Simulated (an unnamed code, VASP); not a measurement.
**BN in VASP and in the unnamed code**

```
B N
1.0
     2.49824    0.00000    0.00000
    -1.24912    2.16354    0.00000
     0.00000    0.00000    6.63570
B N
2 2
Direct
  0.33333 0.66667 0.25000
  0.66667 0.33333 0.75000
  0.33333 0.66667 0.75000
  0.66667 0.33333 0.25000
```

Alike in both runs: task relaxation of cell and atoms; functional PBE; k mesh 12 × 12 × 4; no spin polarisation.

```csv
,VASP,unnamed code
version,VASP 6.6.1,unnamed code
potentials or method,"VASP PAW PBE potentials, release 64 (B, N)","plane waves, PAW"
plane-wave cutoff (eV),600,420
occupations,"gaussian, width 0.01 eV",fixed
valence electrons in the cell,16,16
```

|  | VASP | unnamed code | unnamed code less VASP |
| --- | --- | --- | --- |
| relaxed volume (Å³/atom) | 10.44 | 11.44 | +1.000 |
| relaxed cell length with the largest relative difference (Å) | 7.638 | 8.370 | +0.7322 |

One of these differences is far larger than is usual between the two programs; its cause wasn't traced.

Noted on VASP's run: the volume moved by over 15 %.
